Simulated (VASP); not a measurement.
# HfHSeS in VASP: single point with PBE+D3(BJ)

Aim: the single point of HfHSeS with PBE+D3(BJ).

Program: VASP 6.6.1. These are calculated values, not measurements. Logs are shortened: lines on timing, memory, paths and dates and some standing lists are left out, and cuts for length are marked.

### 1 The cell of the first run

The cell holds a slab with vacuum, 4 atoms: a = 3.675 Å, b = 3.675 Å, c = 20.036 Å, α = 90.00°, β = 90.00°, γ = 120.00°.

### 2 Single point, PBE+D3(BJ), collinear spin, ferromagnetic start

INCAR

```
PREC = Accurate
ENCUT = 520
EDIFF = 1E-6
ISMEAR = 0
SIGMA = 0.05
LREAL = False
LASPH = True
NELM = 150
ALGO = Normal
ISIF = 2
LWAVE = False
LCHARG = False
ISPIN = 2
MAGMOM = 0 0 0 1
LORBIT = 11
LMAXMIX = 4
LDIPOL = True
IDIPOL = 3
DIPOL = 0.5 0.5 0.323
GGA = PE
IVDW = 12
NBANDS = 24
```

KPOINTS

```
regular mesh
0
Gamma
  9 9 1
```

POSCAR

```
HfHSeS
1.0
    3.6754652049      0.0000000000      0.0000000000
   -1.8377326025      3.1830462382      0.0000000000
    0.0000000000      0.0000000000     20.0358552309
Hf S Se H
1 1 1 1
Direct
    0.0000000000      0.0000000000      0.2812299156
    0.3333333333      0.6666666667      0.3511632096
    0.6666666667      0.3333333333      0.1996420893
    0.3333333333      0.8333333333      0.4609663588
```

Potentials or basis: VASP PAW PBE potentials, release 64 (Hf_pv, S, Se, H).

Run with:

```bash
$ cat potpaw_PBE.64/Hf_pv/POTCAR potpaw_PBE.64/S/POTCAR potpaw_PBE.64/Se/POTCAR potpaw_PBE.64/H/POTCAR > POTCAR
$ mpirun -np 1 vasp_std > vasp.out
```

OUTCAR:

```text
PREC = Accurate
   ENCUT = 520
   EDIFF = 1E-6
   ISMEAR = 0
   LREAL = False
   LASPH = True
   NELM = 150
   ISIF = 2
   ISPIN = 2
   LORBIT = 11
   GGA = PE
   IVDW = 12
 IVDW          = 12

 ion  position               nearest neighbor table
   1  0.000  0.000  0.281-   2 2.54   2 2.54   2 2.54   3 2.68   3 2.68   3 2.68
   2  0.333  0.667  0.351-   1 2.54   1 2.54   1 2.54
   3  0.667  0.333  0.200-   1 2.68   1 2.68   1 2.68
   4  0.333  0.833  0.461-

  LATTYP: Found a hexagonal cell.
 ALAT       =     3.6754652049
 C/A-ratio  =     5.4512433431

  Lattice vectors:

 A1 = (   3.6754652049,   0.0000000000,   0.0000000000)
 A2 = (  -1.8377326025,   3.1830462382,   0.0000000000)
 A3 = (   0.0000000000,   0.0000000000,  20.0358552309)

Analysis of symmetry for initial positions (statically):
=====================================================================
 Subroutine PRICEL returns:
 Original cell was already a primitive cell.

 Routine SETGRP: Setting up the symmetry group for a
 hexagonal supercell.

 Subroutine GETGRP returns: Found  1 space group operations
 (whereof  1 operations were pure point group operations)
 out of a pool of 24 trial point group operations.

The static configuration has the point symmetry C_1 .

Analysis of symmetry for dynamics (positions and initial velocities):
=====================================================================
 Subroutine PRICEL returns:
 Original cell was already a primitive cell.

 Routine SETGRP: Setting up the symmetry group for a
 hexagonal supercell.

 Subroutine GETGRP returns: Found  1 space group operations
 (whereof  1 operations were pure point group operations)
 out of a pool of 24 trial point group operations.

The dynamic configuration has the point symmetry C_1 .

Analysis of structural, dynamic, and magnetic symmetry:
=====================================================================
 Subroutine PRICEL returns:
 Original cell was already a primitive cell.

 Routine SETGRP: Setting up the symmetry group for a
 hexagonal supercell.

 Subroutine GETGRP returns: Found  1 space group operations
 (whereof  1 operations were pure point group operations)
 out of a pool of 24 trial point group operations.

The overall configuration has the point symmetry C_1 .

 Subroutine INISYM returns: Found  1 space group operations
 (whereof  1 operations are pure point group operations),
 and found     1 'primitive' translations

----------------------------------------------------------------------------------------

                                     Primitive cell

  volume of cell :     234.4030

  direct lattice vectors                    reciprocal lattice vectors
     3.675465205  0.000000000  0.000000000     0.272074403  0.157082230  0.000000000
    -1.837732603  3.183046238  0.000000000     0.000000000  0.314164459  0.000000000
     0.000000000  0.000000000 20.035855231     0.000000000  0.000000000  0.049910522

  length of vectors
     3.675465205  3.675465205 20.035855231     0.314164459  0.314164459  0.049910522

  position of ions in fractional coordinates (direct lattice)
     0.000000000  0.000000000  0.281229916
     0.333333333  0.666666667  0.351163210
     0.666666667  0.333333333  0.199642089
     0.333333333  0.833333333  0.460966359

  ion indices of the primitive-cell ions
   primitive index   ion index
                 1           1
                 2           2
                 3           3
                 4           4

----------------------------------------------------------------------------------------

 KPOINTS: regular mesh

Automatic generation of k-mesh.
 Grid dimensions read from file:
 generate k-points for:    9    9    1

 Generating k-lattice:

  Cartesian coordinates                     Fractional coordinates (reciprocal lattice)
     0.030230489  0.017453581  0.000000000     0.111111111 -0.000000000  0.000000000
     0.000000000  0.034907162  0.000000000     0.000000000  0.111111111  0.000000000
     0.000000000  0.000000000  0.049910522     0.000000000  0.000000000  1.000000000

  Length of vectors
     0.034907162  0.034907162  0.049910522

  Shift w.r.t. Gamma in fractional coordinates (k-lattice)
     0.000000000  0.000000000  0.000000000

 Subroutine IBZKPT returns following result:
 ===========================================

 Found     41 irreducible k-points:

 Following reciprocal coordinates:
            Coordinates               Weight
  0.000000  0.000000  0.000000      1.000000
  0.111111 -0.000000  0.000000      2.000000
  0.000000  0.111111  0.000000      2.000000
 -0.111111  0.111111  0.000000      2.000000
  0.222222  0.000000  0.000000      2.000000
  0.000000  0.222222  0.000000      2.000000
[... 16 lines left out ...]
  0.333333  0.111111  0.000000      2.000000
 -0.111111  0.444444  0.000000      2.000000
 [... further k-points ...]
   k-points           NKPTS =     41   k-points in BZ     NKDIM =     41   number of bands    NBANDS=     24
   number of dos      NEDOS =    301   number of ions     NIONS =      4
   total plane-waves  NPLWV = 117600
   dimension x,y,z NGX =    28 NGY =   28 NGZ =  150
   dimension x,y,z NGXF=    56 NGYF=   56 NGZF=  300
   ions per type =               1   1   1   1
   NGX,Y,Z   is equivalent  to a cutoff of  12.66, 12.66, 12.45 a.u.
   NGXF,Y,Z  is equivalent  to a cutoff of  25.33, 25.33, 24.89 a.u.
 SYSTEM =  unknown system
   PREC   = accura    normal or accurate (medium, high low for compatibility)
   ISTART =      0    job   : 0-new  1-cont  2-samecut
   ICHARG =      2    charge: 1-file 2-atom 10-const
   ISPIN  =      2    spin polarized calculation?
   LNONCOLLINEAR =      F non collinear calculations
   LSORBIT =      F    spin-orbit coupling
   LASPH  =      T    aspherical Exc in radial PAW
   ENCUT  =  520.0 eV  38.22 Ry    6.18 a.u.   6.83  6.83 37.25*2*pi/ulx,y,z
   NELM   =    150;   NELMIN=  2; NELMDL= -5     # of ELM steps
   EDIFF  = 0.1E-05   stopping-criterion for ELM
   LREAL  =      F    real-space projection
   EDIFFG = 0.1E-04   stopping-criterion for IOM
   NSW    =      0    number of steps for IOM
   IBRION =     -1    ionic relax: 0-MD 1-quasi-New 2-CG
   NFREE  =      0    steps in history (QN), initial steepest desc. (CG)
   ISIF   =      2    stress and relaxation
   ISYM   =      2    0-nonsym 1-usesym 2-fastsym
   POTIM  = 0.5000    time-step for ionic-motion
   TEBEG  =    0.0;   TEEND  =   0.0 temperature during run
   PSTRESS=    0.0 pullay stress
   NELECT =      23.0000    total number of electrons
   NUPDOWN=      -1.0000    fix difference up-down
   EMIN   =  10.00;   EMAX   =-10.00  energy-range for DOS
   EFERMI =   0.00;   METHOD = LEGACY
   ISMEAR =     0;   SIGMA  =   0.05  broadening in eV -4-tet -1-fermi 0-gaus
   EFERMI_NEDOS =   21; number of points for ismear=-14 and -15
   IALGO  =     38    algorithm
   IMIX   =      4    mixing-type and parameters
     AMIX     =   0.40;   BMIX     =  1.00
     AMIX_MAG =   1.60;   BMIX_MAG =  1.00
  volume/ion in A,a.u.               =      58.60       395.46
  Fermi-wavevector in a.u.,A,eV,Ry     =   0.755086  1.426906  7.757427  0.570155
  Thomas-Fermi vector in A             =   1.852900
   LORBIT       =     11    0 simple, 1 ext, 2 COOP (PROOUT), +10 PAW based schemes
   GGA     = PE    functional components
   LHFCALC =     F    Hartree Fock is set to
   AEXX    =    0.0000 exact exchange contribution
   IVDW    =    12    specifies the selected vdW correction
   LEPSILON=     F    determine dielectric tensor
   LRPA    =     F    only Hartree local field effects (RPA)
 spin polarized calculation
 Gauss-broadening in eV      SIGMA  =   0.05
  energy-cutoff  :      520.00
  volume of cell :      234.40
 maximum number of plane-waves:      6340
   NGX = 13   NGY = 13   NGZ = 75

 dipolmoment           0.000000      0.000000     -0.003659 electrons x Angstroem

 number of electron      22.9999999 magnetization       1.0000000

 dipolmoment           0.000000      0.000000      0.016366 electrons x Angstroem

 Free energy of the ion-electron system (eV)
  ---------------------------------------------------
  ext. energy  EPLUGINS =         0.00000000
  ---------------------------------------------------
  free energy    TOTEN  =       -23.04740265 eV

  energy without entropy =      -23.04740265  energy(sigma->0) =      -23.04740265

 E-fermi :  -2.6687     XC(G=0):  -3.6944

 val. band max:       -2.9916196672   @ k =   0.0000   0.0000   0.0000
 cond. band min:      -2.3757220603   @ k =  -0.4444   0.4444   0.0000
 fundamental gap:      0.6158976069
 Fermi energy:        -2.6687341449

 spin component 1

 k-point     1 :       0.0000    0.0000    0.0000
  band No.  band energies     occupation
      1     -34.0751      1.00000
      2     -33.9940      1.00000
      3     -33.9936      1.00000
      4     -16.3452      1.00000
      5     -15.1096      1.00000
      6      -7.9052      1.00000
[... 613 lines left out ...]
     22       5.4342      0.00000
     23       5.8181      0.00000

 [... further k-points ...]

 spin component 2

 k-point     1 :       0.0000    0.0000    0.0000
  band No.  band energies     occupation
      1     -34.0329      1.00000
      2     -33.9568      1.00000
      3     -33.9475      1.00000
      4     -16.3075      1.00000
      5     -15.0845      1.00000
      6      -7.6439      1.00000
[... 613 lines left out ...]
     22       5.6393      0.00000
     23       6.0561      0.00000

 [... further k-points ...]

 [bands above 23 left out]

------------------------ aborting loop because EDIFF is reached ----------------------------------------

 vacuum level on the upper side and lower side of the slab       (xc-potential included)         0.098        -0.147

 Edisp (eV)   -0.79667

 E8    (eV) :    -0.3624

  FORCE on cell =-STRESS in cart. coord.  units (eV):
  Direction    XX          YY          ZZ          XY          YZ          ZX
  --------------------------------------------------------------------------------------
  -------------------------------------------------------------------------------------
  Total      -0.29676    -0.33354    -0.46045     0.01620    -0.05298     0.06148
  in kB      -2.02836    -2.27981    -3.14721     0.11070    -0.36215     0.42024
  external pressure =       -2.49 kB  Pullay stress =        0.00 kB

 VOLUME and BASIS-vectors are now :
 -----------------------------------------------------------------------------
  energy-cutoff  :      520.00
  volume of cell :      234.40
      direct lattice vectors                 reciprocal lattice vectors
     3.675465205  0.000000000  0.000000000     0.272074403  0.157082230  0.000000000
    -1.837732603  3.183046238  0.000000000     0.000000000  0.314164459  0.000000000
     0.000000000  0.000000000 20.035855231     0.000000000  0.000000000  0.049910522

 POSITION                                       TOTAL-FORCE (eV/Angst)
 -----------------------------------------------------------------------------------
      0.00000      0.00000      5.63468         0.000306     -0.019877     -0.139302
     -0.00000      2.12203      7.03586        -0.034355      0.063041      0.170874
      1.83773      1.06102      4.00000         0.002481     -0.002742      0.106682
     -0.30629      2.65254      9.23586         0.031568     -0.040422     -0.138254
 -----------------------------------------------------------------------------------
    total drift:                                0.000020      0.000025     -0.000116

  FREE ENERGIE OF THE ION-ELECTRON SYSTEM (eV)
  ---------------------------------------------------
  free  energy   TOTEN  =       -23.8440767863 eV

  energy  without entropy=      -23.8440767863  energy(sigma->0) =      -23.84407679

 vacuum level on the upper side and lower side of the slab         3.064         2.816

 total charge

# of ion       s       p       d       tot
------------------------------------------
    1        0.307   6.493   1.445   8.245
    2        1.341   2.418   0.000   3.759
    3        1.463   2.408   0.030   3.901
    4        0.383   0.002   0.000   0.385
--------------------------------------------------
tot          3.494  11.320   1.476  16.290

 magnetization (x)

# of ion       s       p       d       tot
------------------------------------------
    1        0.002   0.004   0.067   0.073
    2        0.012  -0.002   0.000   0.010
    3        0.000   0.015   0.001   0.016
    4        0.340   0.000   0.000   0.340
--------------------------------------------------
tot          0.354   0.016   0.068   0.438
```

Wall time 13 min (1 thread of Intel Xeon Platinum 8259CL at 2.50GHz (Skylake/Cascade Lake), shared host); peak memory 0.7 GiB.

Results:

* Free energy: -23.8441 eV
* Largest force: 0.185 eV/Å
* Band gap on the k mesh: 0.62 eV, indirect (least direct gap 1.17 eV)
* Net moment: 1.00 μB per cell
* Site moments: Hf +0.07; S +0.01; Se +0.02; H +0.34 μB
* Valence electrons inside the program's atomic spheres: Hf 8.24; S 3.76; Se 3.90; H 0.39
* Dispersion energy per atom: -0.199 eV

Forces on the atoms (eV/Å):
```
Hf   0.000 -0.020 -0.139
S   -0.034  0.063  0.171
Se   0.002 -0.003  0.107
H    0.032 -0.040 -0.138
```

Levels at points of the mesh, in eV from the valence-band top:
Spin up:
| k point | band 10 | band 11 | band 12 | band 13 | band 14 | band 15 |
| --- | --- | --- | --- | --- | --- | --- |
| (0.00, 0.00, 0.00) | -0.47 | -0.03 | 0.00 | 1.60 | 1.61 | 2.33 |
Spin down:
| k point | band 7 | band 8 | band 9 | band 10 | band 11 | band 12 | band 13 | band 14 | band 15 | band 16 |
| --- | --- | --- | --- | --- | --- | --- | --- | --- | --- | --- |
| (0.00, 0.00, 0.00) | -2.87 | -2.87 | -1.57 | -0.01 | 0.00 | 1.58 | 1.66 | 1.67 | 2.87 | 4.84 |

Caveat: spin-orbit coupling is left out, which moves the levels of the heavy elements.
